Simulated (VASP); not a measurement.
Zn:

```
Zn
1.0
     2.28319   -1.31715    0.00000
     2.28319    1.31715    0.00000
    -1.60226    0.00000    7.34876
Zn
3
Direct
  0.77802 0.77802 0.33450
  0.22198 0.22198 0.66550
  0.00000 0.00000 0.00000
```

Base run:

* Program: VASP 6.6.1
* Functional: PBE
* Potentials or basis: VASP PAW PBE potentials, release 64 (Zn)
* Cutoff: 520 eV
* k mesh: 12 × 12 × 4
* Occupations: fermi-dirac, width 0.05 eV
* Spin: no spin polarisation

Its results: band gap on the k mesh zero (bands 18 and 19 overlap by 4.34 eV); pressure 2.6 GPa; largest force 0.016 eV/Å.

Task: The run is repeated on the same cell with these changes: functional from PBE to LDA; potentials or basis from VASP PAW PBE potentials, release 64 (Zn) to VASP PAW LDA potentials, release 64 (Zn). What comes out?

Result: Band gap on the k mesh zero (bands 18 and 19 overlap by 4.36 eV); pressure -6.3 GPa; largest force 0.009 eV/Å.

Caveats: the stress differs along the axes, from -9 to -2 GPa (at least some runs).

Wall times with 3 atoms in the input: PBE single point, 71 s on one MPI rank of AMD EPYC 9R45 (Zen 5); LDA single point, 98 s on one MPI rank of Intel Xeon Platinum 8488C (Sapphire Rapids). Launch command: `mpirun -np 1 vasp_std > vasp.out`. Each time covers all that its run computed. The hosts were shared with other jobs.
